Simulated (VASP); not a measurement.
# Ta5N in VASP: a series of runs, part 2 of 2

VASP 6.6.1. The steps go on from the part before.

### Step 3. Single point, PBE

This run uses another cell than the first one, of 17.07 Å³/atom.

INCAR

```
SYSTEM = Ta5N
PREC = Accurate
ENCUT = 600
EDIFF = 1E-6
ISMEAR = 0
SIGMA = 0.2
LREAL = .FALSE.
LASPH = .TRUE.
NELM = 120
ALGO = Normal
ISIF = 2
LWAVE = .FALSE.
LCHARG = .FALSE.
GGA = PE
NBANDS = 39
GGA_COMPAT = .FALSE.
```

KPOINTS

```
regular mesh
0
G
  4 4 3
  0 0 0
```

POSCAR

```
Ta5N
1.0
    4.7235082533      0.0000000000      0.0000000000
   -2.3617541267      4.0906781424      0.0000000000
    0.0000000000      0.0000000000      5.3014061451
Ta N
5 1
Direct
    0.6666666667      0.3333333333      0.7544061260
    0.0000000000      0.0000000000      0.0000000000
    0.6666666667      0.3333333333      0.2455938740
    0.3333333333      0.6666666667      0.2455938740
    0.3333333333      0.6666666667      0.7544061260
    0.0000000000      0.0000000000      0.5000000000
```

Potentials or basis: VASP PAW PBE potentials, release 64 (Ta_pv, N).

On the command line:

```
$ cat potpaw_PBE.64/Ta_pv/POTCAR potpaw_PBE.64/N/POTCAR > POTCAR
$ mpirun -np 1 vasp_std > vasp.out
```

OUTCAR:

```text
SYSTEM = Ta5N
   PREC = Accurate
   ENCUT = 600
   EDIFF = 1E-6
   ISMEAR = 0
   LREAL = .FALSE.
   LASPH = .TRUE.
   NELM = 120
   ISIF = 2
   GGA = PE

 ion  position               nearest neighbor table
   1  0.667  0.333  0.754-   3 2.60   3 2.70   5 2.73   5 2.73   5 2.73   2 3.02   2 3.02   2 3.02

   2  0.000  0.000  0.000-   6 2.65   6 2.65   4 3.02   5 3.02   1 3.02   3 3.02   1 3.02   3 3.02
                             4 3.02   5 3.02   1 3.02   3 3.02   4 3.02   5 3.02
   3  0.667  0.333  0.246-   1 2.60   1 2.70   4 2.73   4 2.73   4 2.73   2 3.02   2 3.02   2 3.02

   4  0.333  0.667  0.246-   5 2.60   5 2.70   3 2.73   3 2.73   3 2.73   2 3.02   2 3.02   2 3.02

   5  0.333  0.667  0.754-   4 2.60   4 2.70   1 2.73   1 2.73   1 2.73   2 3.02   2 3.02   2 3.02

   6  0.000  0.000  0.500-   2 2.65   2 2.65

  LATTYP: Found a hexagonal cell.
 ALAT       =     4.7235082533
 C/A-ratio  =     1.1223450581

  Lattice vectors:

 A1 = (   4.7235082533,   0.0000000000,   0.0000000000)
 A2 = (  -2.3617541267,   4.0906781424,   0.0000000000)
 A3 = (   0.0000000000,   0.0000000000,   5.3014061451)

Analysis of symmetry for initial positions (statically):
=====================================================================
 Subroutine PRICEL returns:
 Original cell was already a primitive cell.

 Routine SETGRP: Setting up the symmetry group for a
 hexagonal supercell.

 Subroutine GETGRP returns: Found 24 space group operations
 (whereof 24 operations were pure point group operations)
 out of a pool of 24 trial point group operations.

The static configuration has the point symmetry D_6h.

Analysis of symmetry for dynamics (positions and initial velocities):
=====================================================================
 Subroutine PRICEL returns:
 Original cell was already a primitive cell.

 Routine SETGRP: Setting up the symmetry group for a
 hexagonal supercell.

 Subroutine GETGRP returns: Found 24 space group operations
 (whereof 24 operations were pure point group operations)
 out of a pool of 24 trial point group operations.

The dynamic configuration has the point symmetry D_6h.

 Subroutine INISYM returns: Found 24 space group operations
 (whereof 24 operations are pure point group operations),
 and found     1 'primitive' translations

----------------------------------------------------------------------------------------

                                     Primitive cell

  volume of cell :     102.4356

  direct lattice vectors                    reciprocal lattice vectors
     4.723508253  0.000000000  0.000000000     0.211707050  0.122229123  0.000000000
    -2.361754127  4.090678142  0.000000000     0.000000000  0.244458245  0.000000000
     0.000000000  0.000000000  5.301406145     0.000000000  0.000000000  0.188629200

  length of vectors
     4.723508253  4.723508253  5.301406145     0.244458245  0.244458245  0.188629200

  position of ions in fractional coordinates (direct lattice)
     0.666666667  0.333333333  0.754406126
     0.000000000  0.000000000  0.000000000
     0.666666667  0.333333333  0.245593874
     0.333333333  0.666666667  0.245593874
     0.333333333  0.666666667  0.754406126
     0.000000000  0.000000000  0.500000000

[... 37 lines left out ...]
  0.000000  0.000000  0.000000      1.000000
  0.250000  0.000000  0.000000      6.000000
  0.500000  0.000000  0.000000      3.000000
  0.250000  0.250000  0.000000      6.000000
  0.000000  0.000000  0.333333      2.000000
  0.250000  0.000000  0.333333     12.000000
  0.500000  0.000000  0.333333      6.000000
  0.250000  0.250000  0.333333     12.000000
   k-points           NKPTS =      8   k-points in BZ     NKDIM =      8   number of bands    NBANDS=     39
   number of dos      NEDOS =    301   number of ions     NIONS =      6
   total plane-waves  NPLWV =  67200
   dimension x,y,z NGX =    40 NGY =   40 NGZ =   42
   dimension x,y,z NGXF=    80 NGYF=   80 NGZF=   84
   ions per type =               5   1
   NGX,Y,Z   is equivalent  to a cutoff of  14.08, 14.08, 13.17 a.u.
   NGXF,Y,Z  is equivalent  to a cutoff of  28.16, 28.16, 26.34 a.u.
 SYSTEM =  Ta5N
   PREC   = accura    normal or accurate (medium, high low for compatibility)
   ISTART =      0    job   : 0-new  1-cont  2-samecut
   ICHARG =      2    charge: 1-file 2-atom 10-const
   ISPIN  =      1    spin polarized calculation?
   LNONCOLLINEAR =      F non collinear calculations
   LSORBIT =      F    spin-orbit coupling
   LASPH  =      T    aspherical Exc in radial PAW
   ENCUT  =  600.0 eV  44.10 Ry    6.64 a.u.   9.43  9.43 10.59*2*pi/ulx,y,z
   NELM   =    120;   NELMIN=  2; NELMDL= -5     # of ELM steps
   EDIFF  = 0.1E-05   stopping-criterion for ELM
   LREAL  =      F    real-space projection
   EDIFFG = 0.1E-04   stopping-criterion for IOM
   NSW    =      0    number of steps for IOM
   IBRION =     -1    ionic relax: 0-MD 1-quasi-New 2-CG
   NFREE  =      0    steps in history (QN), initial steepest desc. (CG)
   ISIF   =      2    stress and relaxation
   ISYM   =      2    0-nonsym 1-usesym 2-fastsym
   POTIM  = 0.5000    time-step for ionic-motion
   TEBEG  =    0.0;   TEEND  =   0.0 temperature during run
   PSTRESS=    0.0 pullay stress
   NELECT =      60.0000    total number of electrons
   NUPDOWN=      -1.0000    fix difference up-down
   EMIN   =  10.00;   EMAX   =-10.00  energy-range for DOS
   EFERMI =   0.00;   METHOD = LEGACY
   ISMEAR =     0;   SIGMA  =   0.20  broadening in eV -4-tet -1-fermi 0-gaus
   EFERMI_NEDOS =   21; number of points for ismear=-14 and -15
   IALGO  =     38    algorithm
   IMIX   =      4    mixing-type and parameters
     AMIX     =   0.40;   BMIX     =  1.00
     AMIX_MAG =   1.60;   BMIX_MAG =  1.00
  volume/ion in A,a.u.               =      17.07       115.21
  Fermi-wavevector in a.u.,A,eV,Ry     =   1.369751  2.588454 25.527485  1.876217
  Thomas-Fermi vector in A             =   2.495598
   LORBIT       =      0    0 simple, 1 ext, 2 COOP (PROOUT), +10 PAW based schemes
   GGA     = PE    functional components
   LHFCALC =     F    Hartree Fock is set to
   AEXX    =    0.0000 exact exchange contribution
   IVDW    =     0    specifies the selected vdW correction
   LEPSILON=     F    determine dielectric tensor
   LRPA    =     F    only Hartree local field effects (RPA)
 non-spin polarized calculation
 Gauss-broadening in eV      SIGMA  =   0.20
  energy-cutoff  :      600.00
  volume of cell :      102.44
 maximum number of plane-waves:      3453
 NGX is ok and might be reduce to    40

 number of electron      60.0000001 magnetization

 Free energy of the ion-electron system (eV)
  ---------------------------------------------------
  ext. energy  EPLUGINS =         0.00000000
  ---------------------------------------------------
  free energy    TOTEN  =       -61.96377243 eV

  energy without entropy =      -61.84973049  energy(sigma->0) =      -61.90675146

 E-fermi :   5.3665     XC(G=0): -12.2735

 val. band max:        5.3637956424   @ k =   0.2500   0.2500   0.3333
 cond. band min:       5.3684455697   @ k =   0.2500   0.0000   0.0000
 fundamental gap:      0.0046499272
 Fermi energy:         5.3664542583

 k-point     1 :       0.0000    0.0000    0.0000
  band No.  band energies     occupation
      1     -29.4034      2.00000
      2     -29.1672      2.00000
      3     -29.1436      2.00000
      4     -29.0589      2.00000
      5     -29.0589      2.00000
      6     -29.0386      2.00000
[... 325 lines left out ...]
     38       8.1750      0.00000
     39       8.6407      0.00000

------------------------ aborting loop because EDIFF is reached ----------------------------------------

  FORCE on cell =-STRESS in cart. coord.  units (eV):
  Direction    XX          YY          ZZ          XY          YZ          ZX
  --------------------------------------------------------------------------------------
  -------------------------------------------------------------------------------------
  Total        0.1125773      0.1125773     -0.2312205     -0.0000000     -0.0000000      0.0000000
  in kB        1.7608013      1.7608013     -3.6164781     -0.0000000     -0.0000000      0.0000000
  external PRESSURE =      -0.0316251 kB  Pullay stress =       0.0000000 kB

 VOLUME and BASIS-vectors are now :
 -----------------------------------------------------------------------------
  energy-cutoff  :      600.00
  volume of cell :      102.44
      direct lattice vectors                 reciprocal lattice vectors
     4.723508253  0.000000000  0.000000000     0.211707050  0.122229123  0.000000000
    -2.361754127  4.090678142  0.000000000     0.000000000  0.244458245  0.000000000
     0.000000000  0.000000000  5.301406145     0.000000000  0.000000000  0.188629200

 POSITION                                       TOTAL-FORCE (eV/Angst)
 -----------------------------------------------------------------------------------
      2.36175      1.36356      3.99941         0.000000     -0.000000     -0.044688
      0.00000      0.00000      0.00000         0.000000      0.000000      0.000000
      2.36175      1.36356      1.30199        -0.000000     -0.000000      0.044688
     -0.00000      2.72712      1.30199         0.000000      0.000000      0.044688
     -0.00000      2.72712      3.99941         0.000000      0.000000     -0.044688
      0.00000      0.00000      2.65070         0.000000      0.000000      0.000000
 -----------------------------------------------------------------------------------
    total drift:                                0.000000     -0.000000     -0.000000

  FREE ENERGIE OF THE ION-ELECTRON SYSTEM (eV)
  ---------------------------------------------------
  free  energy   TOTEN  =       -61.9637724281 eV

  energy  without entropy=      -61.8497304856  energy(sigma->0) =      -61.90675146
```

stdout:

```text
POSCAR found type information on POSCAR TaN
 POSCAR found :  2 types and       6 ions
 scaLAPACK will be used
 LDA part: xc-table for (Slater+PW92), standard interpolation
 POSCAR, INCAR and KPOINTS ok, starting setup
 FFT: planning ... GRIDC
 FFT: planning ... GRID_SOFT
 FFT: planning ... GRID
 WAVECAR not read
 entering main loop
```

Run time: 51 s. Hardware: 1 thread of Intel Xeon 8481C, shared host; peak memory 0.25 GiB.

Results:

* Free energy: -61.9638 eV
* Pressure: 0.0 GPa
* Largest force: 0.045 eV/Å
* Band gap on the k mesh: zero (bands 30 and 31 overlap by 0.67 eV)

Forces in eV/Å, atoms in the order of the input:
```
Ta   0.000  0.000 -0.045
Ta   0.000  0.000  0.000
Ta   0.000  0.000  0.045
Ta   0.000  0.000  0.045
Ta   0.000  0.000 -0.045
N    0.000  0.000  0.000
```

Caveat: the k points lie up to 0.40 Å⁻¹ apart, too coarse for converged energies and pressures of a metal; spin-orbit coupling is left out, which moves the levels of the heavy elements.
